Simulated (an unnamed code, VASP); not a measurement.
**One calculation of NbH8, two programs**

The input INCAR:

```
SYSTEM = NbH8
PREC = Accurate
ENCUT = 600
EDIFF = 1E-6
ISMEAR = 0
SIGMA = 0.1
LREAL = .False.
LASPH = .True.
NELM = 80
ALGO = Fast
ISIF = 3
LWAVE = .False.
LCHARG = .False.
GGA = PE
IBRION = 2
NSW = 90
EDIFFG = -0.04
```

KPOINTS

```
Automatic mesh
0
Gamma
  6 6 6
  0 0 0
```

File POSCAR:

```
NbH8
1.0
   -3.3979383300      3.3979383300      1.5930901700
    3.3979383300     -3.3979383300      1.5930901700
    3.3979383300      3.3979383300     -1.5930901700
Nb H
1 8
Direct
    0.0000000000      0.0000000000      0.0000000000
    0.3330000000      0.3330000000      0.6660000100
    0.3330000000      0.6670000000      0.0000000000
    0.6670000000      0.6670000000      0.3339999900
    0.6670000000      0.3330000000      0.0000000000
    0.0000000000      0.3269999900      0.3269999900
    0.3269999900      0.0000000000      0.3269999900
    0.0000000000      0.6730000100      0.6730000100
    0.6730000100      0.0000000000      0.6730000100
```

Input for the unnamed code:

```yaml
crystal:
  lattice:
    - [-3.39793833, 3.39793833, 1.59309017]
    - [3.39793833, -3.39793833, 1.59309017]
    - [3.39793833, 3.39793833, -1.59309017]
  atoms:
    - { symbol: Nb, position: [0.0, 0.0, 0.0] }
    - { symbol: H, position: [0.333, 0.333, 0.66600001] }
    - { symbol: H, position: [0.333, 0.667, 0.0] }
    - { symbol: H, position: [0.667, 0.667, 0.33399999] }
    - { symbol: H, position: [0.667, 0.333, 0.0] }
    - { symbol: H, position: [0.0, 0.32699999, 0.32699999] }
    - { symbol: H, position: [0.32699999, 0.0, 0.32699999] }
    - { symbol: H, position: [0.0, 0.67300001, 0.67300001] }
    - { symbol: H, position: [0.67300001, 0.0, 0.67300001] }
basis:
  ecutwfc: 420
kpoints:
  mp_grid: { grid: [6, 6, 6] }
hamiltonian:
  xc: pbe
scf:
  occupations: { method: gaussian, width: 0.1 }
  lower_state_search: "off"
output:
  forces: true
  stress: true
  eigenvalues: true
relax:
  adjacent_minimum: "off"
  f_tol: 0.04
  max_steps: 70
  cell: { stress_tol: 0.4 }
```

Change from the starting cell: species swapped into the TiPt8 type (I4/mmm, No. 139).

Alike in both runs: task relaxation of cell and atoms; functional PBE; k mesh 6 × 6 × 6; occupations gaussian, width 0.1 eV; no spin polarisation.

|  | VASP | unnamed code |
| --- | --- | --- |
| version | VASP 6.6.1 | unnamed code |
| potentials or method | VASP PAW PBE potentials, release 64 (Nb_sv, H) | scalar-relativistic, plane waves, PAW |
| plane-wave cutoff (eV) | 600 | 420 |
| valence electrons in the cell | 21 | 21 |

The unnamed code gave:

| Item | Value |
| --- | --- |
| gap on the k mesh at the Fermi level, each at its own relaxed structure (eV) | none |
| relaxed volume (Å³/atom) | 7.79 |
| relaxed length of the cell vector where the two differ most in proportion (Å) | 5.170 |

Q: Which values does VASP return?

A: gap on the k mesh at the Fermi level, each at its own relaxed structure (eV): none; relaxed volume (Å³/atom): 8.37; relaxed length of the cell vector where the two differ most in proportion (Å): 5.348.

A gap of «none» marks a metal or a gap that the smearing closes. One of these differences is far larger than is usual between the two programs; its cause wasn't traced.

The k mesh is coarse, so the values compare programs but aren't converged.

Time and hardware:

- unnamed code: 39 s of wall time on 1 thread of an Arm Neoverse N1, started by `dft run input.yaml --threads 1 --pin off --max-ram 2560MiB --backend cpu --events-out ev --progress --plain --runs-dir out`.

Each run was timed once on a host shared with other jobs, which can slow it. The unnamed code's time covers its whole relaxation, of 9 steps. The unnamed code was a development build. These times show the scale of the cost.
